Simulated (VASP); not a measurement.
**BeZnSe2: G0W0 quasiparticle levels with r2SCAN**

The system is BeZnSe2.

```
Be Se Zn
1.0
     3.81312    0.00000    0.00000
     0.00000    3.81312    0.00000
     0.00000    0.00000    5.46599
Be Se Zn
1 2 1
Direct
  0.00000 0.00000 0.00000
  0.00000 0.50000 0.22500
  0.50000 0.00000 0.77500
  0.50000 0.50000 0.50000
```

| Quantity | Value |
| --- | --- |
| Program | VASP 6.6.1 |
| Task | G0W0 quasiparticle levels |
| Functional | r2SCAN |
| Potentials or basis | VASP PAW PBE potentials, release 64 (Be_GW, Se_GW, Zn_GW) |
| Cutoff | 500 eV |
| k mesh | 4 × 4 × 2 |
| Occupations | gaussian, width 0.01 eV |
| Spin | no spin polarisation |
| Dipole correction | no |
| GW scheme | G0W0 |
| GW iterations | 1 |
| Cutoff of the response function | 150 |
| Frequency points | 96 |
| Empty bands | 105 |
| Further INCAR settings | ALGO = EVGW0; EDIFF = 1e-08; NBANDS = 118 |

```yaml
Quasiparticle_gap: 3.72 eV
Least_direct_quasiparticle_gap: 3.92 eV
Band_gap_of_the_starting_levels_on_the_mesh: 3.00 eV
Least_direct_gap_of_the_starting_levels_on_the_mesh: 3.00 eV
```

It took 11 min on 1 thread of AMD EPYC 9R45 96-Core Processor (Zen 5) (shared host), peak memory 1.3 GiB.

Caveat: the k points lie up to 0.57 Å⁻¹ apart; bands, screening cutoff and mesh are small and nothing is extrapolated, so the quasiparticle values aren't converged.
